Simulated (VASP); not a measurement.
Crystal: Fe.

```
Fe
1.0
    -1.36502    1.36502    1.36502
     1.36502   -1.36502    1.36502
     1.36502    1.36502   -1.36502
Fe
1
Direct
  0.00000 0.00000 0.00000
```

Base run:

| Item | Value |
| --- | --- |
| Program | VASP 6.6.1 |
| Functional | r2SCAN |
| Potentials or basis | VASP PAW PBE potentials, release 64 (Fe) |
| Cutoff | 660 eV |
| k mesh | 16 × 16 × 16 |
| Occupations | methfessel-paxton, width 1 eV |
| Spin | no spin polarisation |

Its results: band gap on the k mesh zero (bands 4 and 5 overlap by 2.13 eV); pressure 3.2 GPa.

**Question.** The run is repeated on the same cell with these changes: occupations from methfessel-paxton, width 1 eV to methfessel-paxton, width 0.3 eV. What comes out?

**Answer.** Band gap on the k mesh zero (bands 4 and 5 overlap by 2.13 eV); pressure -0.4 GPa.

Caveats: the PAW data sets were made with another functional, which shifts forces and pressure a little; the run has no spin polarisation; the cell stands under pressure (at least some runs); so wide a smearing shifts energies and pressures (at least some runs).

Time and hardware: of two timed runs behind this (r2SCAN single point), the shorter took 63 s of wall time and the longer 90 s, on one MPI rank of Intel Xeon 8481C. Launch command: `mpirun -np 1 vasp_std > vasp.out`. The hosts were shared with other jobs.
